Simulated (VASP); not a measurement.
Write the native input for VASP 6.6.1 that does the following.

* Task: relaxation of cell and atoms
* Functional: PBE
* Potentials or basis: VASP PAW PBE potentials, release 64 (K_sv, Al, O)
* Cutoff: 600 eV
* k mesh: 6 × 6 × 6
* Occupations: gaussian, width 0.02 eV
* Spin: no spin polarisation
* Dipole correction: no
* Further INCAR settings: ALGO = Normal; EDIFF = 1e-06; IBRION = 2; EDIFFG = -0.01; NSW = 100; ISIF = 3

The structure of K3AlO2 lies in POSCAR:

```
K3AlO2
1.0
    4.0772242150      2.3539864981      3.0782747839
   -4.0772242150      2.3539864981      3.0782747839
    0.0000000000     -4.7079729962      3.0782747839
K Al O
3 1 2
Direct
    0.0000000000      0.0000000000      0.5000000000
    0.5000000000      0.0000000000      0.0000000000
    0.0000000000      0.5000000000      0.0000000000
    0.5000000000      0.5000000000      0.5000000000
    0.3153238117      0.3153238117      0.3153238117
    0.6846761883      0.6846761883      0.6846761883
```

The cell was generated, and may not be a known phase.

One way to write it, as run:

INCAR

```
ALGO = Normal
EDIFF = 1E-6
EDIFFG = -0.01
ENCUT = 600
GGA = PE
IBRION = 2
ISIF = 3
ISMEAR = 0
LASPH = True
LCHARG = False
LREAL = False
LWAVE = False
NELM = 60
NSW = 100
PREC = Accurate
SIGMA = 0.02
```

KPOINTS

```
k-points
0
Gamma
  6 6 6
```

Potentials or basis: VASP PAW PBE potentials, release 64 (K_sv, Al, O).

The run is started by

```console
$ cat potpaw_PBE.64/K_sv/POTCAR potpaw_PBE.64/Al/POTCAR potpaw_PBE.64/O/POTCAR > POTCAR
$ mpirun -np 1 vasp_std > vasp.out
```

It gave:

- Relaxed volume: 29.77 Å³/atom
- Relaxed cell: a = 5.659 Å, b = 5.659 Å, c = 5.659 Å, α = 95.40°, β = 95.40°, γ = 95.40°
- Space group after relaxing (to 0.1 Å): R-3m (No. 166)
- Energy gained by relaxing: 1.5 meV/atom
- Ionic steps: 16
- Pressure after relaxing: 0.0 GPa
- Band gap on the k mesh: zero (bands 21 and 22 overlap by 0.29 eV)

Run time: 19 min on 1 thread of Intel(R) Xeon(R) Platinum 8488C (Sapphire Rapids) (shared host), peak memory 0.44 GiB.
